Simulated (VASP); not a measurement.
## Zn: single point with PBE

Zn:

```
CELL_PARAMETERS angstrom
-0.13750 1.96434 1.91857
1.96434 -0.13750 1.91857
1.82684 1.82684 0.00000
ATOMIC_POSITIONS crystal
Zn 0.00000 0.00000 0.00000
```

This cell differs from its parent crystal: engineering shear strain xy -0.1400, normal strain along z -0.0233.

```
Program             : VASP 6.6.1
Task                : single point
Functional          : PBE
Potentials or basis : VASP PAW PBE potentials, release 64 (Zn)
Cutoff              : 520 eV
k mesh              : 20 × 20 × 20
Occupations         : gaussian, width 0.15 eV
Spin                : no spin polarisation
```

```yaml
Pressure: 3.3 GPa
Band_gap_on_the_k_mesh: zero (bands 6 and 7 overlap by 4.14 eV)
```

Stress tensor (GPa, compression positive):
```
3.41 0.29 0.00
0.29 3.41 0.00
0.00 0.00 2.96
```

Levels at points of the mesh, in eV from the Fermi level:
```csv
k point,band 3,band 4,band 5,band 6,band 7,band 8,band 9,band 10
"(0.00, 0.00, 0.00)",-7.80,-7.53,-7.30,-7.25,16.00,16.34,19.01,20.45
"(0.50, 0.00, 0.00)",-7.55,-7.16,-6.96,-3.43,-2.20,16.08,17.63,19.23
"(0.50, 0.50, 0.00)",-7.01,-6.93,-6.93,-0.81,2.16,5.70,10.02,11.34
"(0.00, 0.00, 0.50)",-7.57,-7.05,-6.91,-2.51,-0.31,13.54,14.28,17.24
"(0.50, 0.00, 0.50)",-7.11,-6.95,-6.87,-1.12,1.82,8.80,8.91,12.50
```

Wall time 66 s on 1 thread of Intel(R) Xeon(R) 6975P-C (Granite Rapids), with other jobs on the host, peak memory 0.29 GiB.

Caveat: the cell differs from its parent crystal (engineering shear strain xy -0.1400, normal strain along z -0.0233); the cell stands under pressure.
